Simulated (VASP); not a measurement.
A run of VASP 6.6.1 is set up as follows.

File INCAR:

```
PREC = Accurate
ENCUT = 520
EDIFF = 1E-6
ISMEAR = 0
SIGMA = 0.03
LREAL = False
LASPH = True
NELM = 120
ALGO = Normal
ISIF = 2
LWAVE = False
LCHARG = False
LDIPOL = True
IDIPOL = 3
DIPOL = 0.5 0.5 0.500
GGA = PE
NBANDS = 30
GGA_COMPAT = False
NELMDL = -8
```

KPOINTS

```
regular mesh
0
Gamma
  9 9 1
```

The input POSCAR:

```
Si3HO
1.0
    3.8466609000      0.0000000000      0.0000000000
   -1.9233304000      3.3313061000      0.0000000000
    0.0000000000      0.0000000000     25.1468000000
Si O H
6 2 2
Direct
    0.0114580784      0.0058721929      0.3589771312
    0.6762106040      0.3382341847      0.3901819208
    0.6667065732      0.3333587717      0.4841905641
    0.3332683991      0.6666300066      0.5158093232
    0.3237906209      0.6617649301      0.6098181437
   -0.0114554933     -0.0058725024      0.6410228999
   -0.0485781897     -0.0244478843      0.7079543163
    0.0485884351      0.0244552936      0.2920457648
    0.2076610674      0.1032126136      0.7264696783
   -0.2076500950     -0.1032076066      0.2735302576
```

Potentials or basis: VASP PAW PBE potentials, release 64 (Si, O, H).

The run is started by

```sh
$ cat potpaw_PBE.64/Si/POTCAR potpaw_PBE.64/O/POTCAR potpaw_PBE.64/H/POTCAR > POTCAR
$ mpirun -np 1 vasp_std > vasp.out
```

Q: Predict the largest force.

A: 0.101 eV/Å.

Q: Estimate the band gap on the k mesh.

A: 0.83 eV (least direct gap 1.11 eV).

Forces in eV/Å, atoms in the order of the input:
```
Si   0.015  0.009  0.057
Si  -0.002 -0.001  0.002
Si   0.001  0.000  0.000
Si   0.000  0.000  0.000
Si   0.002  0.001 -0.002
Si  -0.015 -0.009 -0.057
O   -0.044 -0.025 -0.021
O    0.044  0.025  0.021
H    0.058  0.033  0.076
H   -0.058 -0.033 -0.076
```

The PBE single point behind this (10 atoms in its input) took 14 min (wall time) on one MPI rank of virtual AMD Turin. The host was shared with other jobs, which can slow a run.
